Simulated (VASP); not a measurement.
**GaPH3: single point with PBE**

The system is GaPH3, a wire with vacuum.

```xyz
10
Lattice="13.5000 0.0000 0.0000 0.0000 15.2000 0.0000 0.0000 0.0000 3.8927" Properties=species:S:1:pos:R:3 pbc="T T T"
Ga    7.7232    8.3314    0.0000
Ga    5.7768    5.5789    1.9463
P     7.7232    9.7077    1.9463
P     5.7768    6.9552    0.0000
H     9.0051    7.4250    0.0000
H     6.5637   10.5275    1.9463
H     8.8826   10.5275    1.9463
H     7.0587    4.6725    1.9463
H     4.4949    4.6725    1.9463
H     4.6174    7.7750    0.0000
```

- Program: VASP 6.6.1
- Task: single point
- Functional: PBE
- Potentials or basis: VASP PAW PBE potentials, release 64 (Ga_d, P, H)
- Cutoff: 520 eV
- k mesh: 1 × 1 × 9
- Occupations: gaussian, width 0.05 eV
- Spin: no spin polarisation
- Dipole correction: no
- Further INCAR settings: ALGO = Normal; EDIFF = 1e-06; NBANDS = 32

```
Largest force          : 0.736 eV/Å
Band gap on the k mesh : 2.71 eV
```

Forces on the atoms (eV/Å):
```
Ga  -0.247 -0.649  0.000
Ga  -0.117 -0.727  0.000
P   -0.047 -0.525  0.000
P    0.408  0.301  0.000
H   -0.063  0.242  0.000
H    0.361  0.323  0.000
H   -0.322  0.367  0.000
H    0.183  0.322  0.000
H   -0.194  0.261  0.000
H    0.035  0.085  0.000
```

Levels at points of the mesh, in eV from the valence-band top:
| k point | band 17 | band 18 | band 19 | band 20 | band 21 | band 22 | band 23 | band 24 | band 25 | band 26 |
| --- | --- | --- | --- | --- | --- | --- | --- | --- | --- | --- |
| (0.00, 0.00, 0.00) | -2.14 | -1.39 | -0.96 | -0.46 | 0.00 | 2.71 | 3.47 | 3.87 | 4.33 | 4.52 |

Wall time 5.2 min on 1 thread of AMD EPYC 7R13 Processor (Zen 3) (shared host), peak memory 0.7 GiB.
